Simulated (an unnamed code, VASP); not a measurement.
**CoC4N6: VASP beside the unnamed code**

File INCAR:

```
PREC = Accurate
ENCUT = 520
EDIFF = 1E-8
ISMEAR = -1
SIGMA = 0.02
LREAL = Auto
LASPH = True
NELM = 150
ALGO = Normal
ISIF = 2
LWAVE = False
LCHARG = False
ISPIN = 2
MAGMOM = 3 3 0 0 0 0 0 0 0 0 0 0 0 0 0 0 0 0 0 0 0 0
LORBIT = 11
LMAXMIX = 4
GGA = PE
LEFG = True
NBANDS = 76
KPAR = 4
```

KPOINTS

```
regular mesh
0
Gamma
  5 4 4
```

POSCAR

```
CoC4N6
1.0
    5.9748000000      0.0000000000      0.0000000000
    0.0000000000      7.0433000000      0.0000000000
    0.0000000000      0.0000000000      7.4039000000
Co C N
2 8 12
Direct
    0.0000000000      0.0000000000      0.0000000000
    0.5000000000      0.5000000000      0.5000000000
    0.2644000000      0.8481000000      0.6526000000
    0.7356000000      0.1519000000      0.6526000000
    0.2356000000      0.3481000000      0.8474000000
    0.7644000000      0.6519000000      0.8474000000
    0.7356000000      0.1519000000      0.3474000000
    0.2644000000      0.8481000000      0.3474000000
    0.7644000000      0.6519000000      0.1526000000
    0.2356000000      0.3481000000      0.1526000000
    0.2089000000      0.9047000000      0.7921000000
    0.7911000000      0.0953000000      0.7921000000
    0.2911000000      0.4047000000      0.7079000000
    0.7089000000      0.5953000000      0.7079000000
    0.7911000000      0.0953000000      0.2079000000
    0.2089000000      0.9047000000      0.2079000000
    0.7089000000      0.5953000000      0.2921000000
    0.2911000000      0.4047000000      0.2921000000
    0.1620000000      0.2725000000      0.0000000000
    0.8380000000      0.7275000000      0.0000000000
    0.3380000000      0.7725000000      0.5000000000
    0.6620000000      0.2275000000      0.5000000000
```

Input for the unnamed code:

```yaml
crystal:
  lattice:
    - [5.9748, 0.0, 0.0]
    - [0.0, 7.0433, 0.0]
    - [0.0, 0.0, 7.4039]
  atoms:
    - { symbol: Co, position: [0.0, 0.0, 0.0], spin: 3.0 }
    - { symbol: Co, position: [0.5, 0.5, 0.5], spin: 3.0 }
    - { symbol: C, position: [0.2644, 0.8481, 0.6526] }
    - { symbol: C, position: [0.7356, 0.1519, 0.6526] }
    - { symbol: C, position: [0.2356, 0.3481, 0.8474] }
    - { symbol: C, position: [0.7644, 0.6519, 0.8474] }
    - { symbol: C, position: [0.7356, 0.1519, 0.3474] }
    - { symbol: C, position: [0.2644, 0.8481, 0.3474] }
    - { symbol: C, position: [0.7644, 0.6519, 0.1526] }
    - { symbol: C, position: [0.2356, 0.3481, 0.1526] }
    - { symbol: "N", position: [0.2089, 0.9047, 0.7921] }
    - { symbol: "N", position: [0.7911, 0.0953, 0.7921] }
    - { symbol: "N", position: [0.2911, 0.4047, 0.7079] }
    - { symbol: "N", position: [0.7089, 0.5953, 0.7079] }
    - { symbol: "N", position: [0.7911, 0.0953, 0.2079] }
    - { symbol: "N", position: [0.2089, 0.9047, 0.2079] }
    - { symbol: "N", position: [0.7089, 0.5953, 0.2921] }
    - { symbol: "N", position: [0.2911, 0.4047, 0.2921] }
    - { symbol: "N", position: [0.162, 0.2725, 0.0] }
    - { symbol: "N", position: [0.838, 0.7275, 0.0] }
    - { symbol: "N", position: [0.338, 0.7725, 0.5] }
    - { symbol: "N", position: [0.662, 0.2275, 0.5] }
magnetization:
  spin_polarized: true
kpoints:
  mp_grid: { grid: [5, 4, 4] }
scf:
  occupations: { method: fermi_dirac, width: 0.02 }
hamiltonian:
  xc: pbe
  pseudopotentials: { kind: paw }
output:
  forces: true
  stress: true
  populations: true
  efg:
    quadrupole_moments_barn: { Co: 0.42, "N": 0.02044 }
    contact_densities: true
```

Alike in both runs: task electric field gradients; functional PBE; k mesh 5 × 4 × 4; occupations fermi-dirac, width 0.02 eV; collinear spin.

```csv
,VASP,unnamed code
version,VASP 6.6.1,unnamed code
potentials or method,"VASP PAW PBE potentials, release 64 (Co, C, N)","plane-wave PAW, scalar-relativistic"
plane-wave cutoff (eV),520,420
valence electrons in the cell,110,126
```

|  | VASP | unnamed code | unnamed code less VASP |
| --- | --- | --- | --- |
| pressure (GPa) | 2.5 | 2.0 | -0.44 |
| traceless stress, the component that is largest in VASP (GPa) | 3.09 | 2.19 | -0.906 |
| rms of the force components (eV/Å) | 1.102 | 0.905 | -0.1962 |
| net moment per atom (μB) | 0.27 | 0.27 | 0.000 |
| size of the moment on the site where the two differ most (μB) | 2.55 | 2.47 | -0.077 |
| size of Vzz on the site where it differs most (V/Å²) | 37.8 | 19.6 | -18.14 |

Site moments also hang on the region over which each program counts them. Atom by atom the forces differ by 0.197 eV/Å (rms over components). VASP's potentials hold 110 valence electrons a cell and the unnamed code's 126, so a difference there can come from the potentials and not from the codes.

Noted on VASP's run: the standard files for N, O and F lose accuracy on very short bonds.

Run times:

|  | VASP | unnamed code |
| --- | --- | --- |
| wall time | not given | 129 s |
| run on | 4 cores (one MPI rank each) | 2 threads |
| processor | AMD EPYC 9R45 (Zen 5) | Arm Neoverse V2 |
| launch command | `mpirun -np 4 vasp_std > vasp.out` | `dft run input.yaml --threads 2 --pin off --max-ram 5120MiB --backend cpu --events-out ev --progress --plain --runs-dir out` |

Each time is that of a single run on a host shared with other jobs, which can slow it. A time includes anything else that the run computed. The unnamed code was a development build.
